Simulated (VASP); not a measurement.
A run of VASP 6.6.1 is set up as follows.

The input INCAR:

```
  PREC = Accurate
  ENCUT = 500
  EDIFF = 1E-6
  ISMEAR = 0
  SIGMA = 0.1
  LREAL = F
  LASPH = T
  NELM = 200
  ALGO = Normal
  ISIF = 2
  LWAVE = F
  LCHARG = T
  GGA = PE
  LELF = T
  LVHAR = T
  NBANDS = 34
  GGA_COMPAT = F
  LMAXMIX = 6
```

File KPOINTS:

```
regular mesh
0
Gamma
  6 4 4
```

POSCAR

```
LaB4
1.0
    3.3126759993      0.0000000000      0.0000000000
   -0.5627701585      5.6226759268      0.0000000000
   -0.0198158051     -2.1200857616      6.0791352100
La B
2 8
Direct
    0.9359481858      0.4528187851      0.0859046756
    0.3532031393      0.5369390612      0.5885165183
    0.9616432607      0.8751359927      0.4832441914
    0.4505820237      0.9957581698      0.9324060608
    0.8429354284      0.0359745061      0.2746430803
    0.3431727700      0.1060822288      0.7120467758
    0.3342047650      0.1344599173      0.2143268196
    0.8532271405      0.9666364119      0.7627578477
    0.9621427917      0.9115776989      0.0061118837
    0.4629404949      0.9846172284      0.4400421470
```

Potentials or basis: VASP PAW PBE potentials, release 64 (La, B).

The run is started by

```bash
$ cat potpaw_PBE.64/La/POTCAR potpaw_PBE.64/B/POTCAR > POTCAR
$ mpirun -np 1 vasp_std > vasp.out
```

(1) Predict the band gap on the k mesh.

(2) Estimate the largest force.

Results:

(1) zero (bands 23 and 24 overlap by 0.41 eV).

(2) 0.925 eV/Å.

Caveat: spin-orbit coupling is left out, which moves the levels of the heavy elements.

The PBE single point behind this (10 atoms in its input) took 3.5 min of wall time on one MPI rank of Intel Xeon 8481C. The host was shared with other jobs, which can slow a run.
